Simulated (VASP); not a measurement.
Wanted: the native input for a VASP 6.6.1 run.

* Task: single point
* Functional: r2SCAN
* Potentials or basis: VASP PAW PBE potentials, release 64 (Ra_sv, Se)
* Cutoff: 520 eV
* k mesh: 6 × 6 × 6
* Occupations: gaussian, width 0.05 eV
* Spin: no spin polarisation
* Dipole correction: no
* Further INCAR settings: ALGO = Normal; EDIFF = 1e-07; NBANDS = 15

Crystal: RaSe.

```
Ra Se
1.0
     4.64444    0.00000    0.00000
    -2.32222    4.02220    0.00000
     0.00000    0.00000    4.24499
Ra Se
1 1
Direct
  0.00000 0.00000 0.00000
  0.66667 0.33333 0.50000
```

These files were run (other wordings do the same):

POSCAR

```
RaSe
1.0
    4.6444373528      0.0000000000      0.0000000000
   -2.3222186764      4.0222007338      0.0000000000
    0.0000000000      0.0000000000      4.2449915933
Ra Se
1 1
Direct
    0.0000000000      0.0000000000      0.0000000000
    0.6666666667      0.3333333333      0.5000000000
```

INCAR.step1

```
PREC = Accurate
ENCUT = 520
ISMEAR = 0
SIGMA = 0.05
LREAL = False
LASPH = True
NELM = 100
NBANDS = 15
GGA = PE
ALGO = Normal
EDIFF = 1E-4
LWAVE = True
LCHARG = False
```

INCAR.step2

```
PREC = Accurate
ENCUT = 520
EDIFF = 1E-7
ISMEAR = 0
SIGMA = 0.05
LREAL = False
LASPH = True
NELM = 100
ALGO = Normal
ISIF = 2
LWAVE = False
LCHARG = True
METAGGA = R2SCAN
LMIXTAU = True
LELF = True
LVHAR = True
NBANDS = 15
ISTART = 1
```

KPOINTS

```
regular mesh
0
Gamma
  6 6 6
```

Potentials or basis: VASP PAW PBE potentials, release 64 (Ra_sv, Se).

The run is started by

```sh
$ cat potpaw_PBE.64/Ra_sv/POTCAR potpaw_PBE.64/Se/POTCAR > POTCAR
$ cp INCAR.step1 INCAR
$ mpirun -np 1 vasp_std > vasp.out
$ cp INCAR.step2 INCAR
$ mpirun -np 1 vasp_std > vasp.out
```

It gave:

| Quantity | Value |
| --- | --- |
| Pressure | 0.0 GPa |
| Band gap on the k mesh | 2.15 eV |

Caveat: the PAW data sets were made with another functional, which shifts forces and pressure a little; spin-orbit coupling is left out, which moves the levels of the heavy elements.

It took 79 s on 1 thread of Intel(R) Xeon(R) 6975P-C (Granite Rapids), on a shared host, peak memory 0.23 GiB.
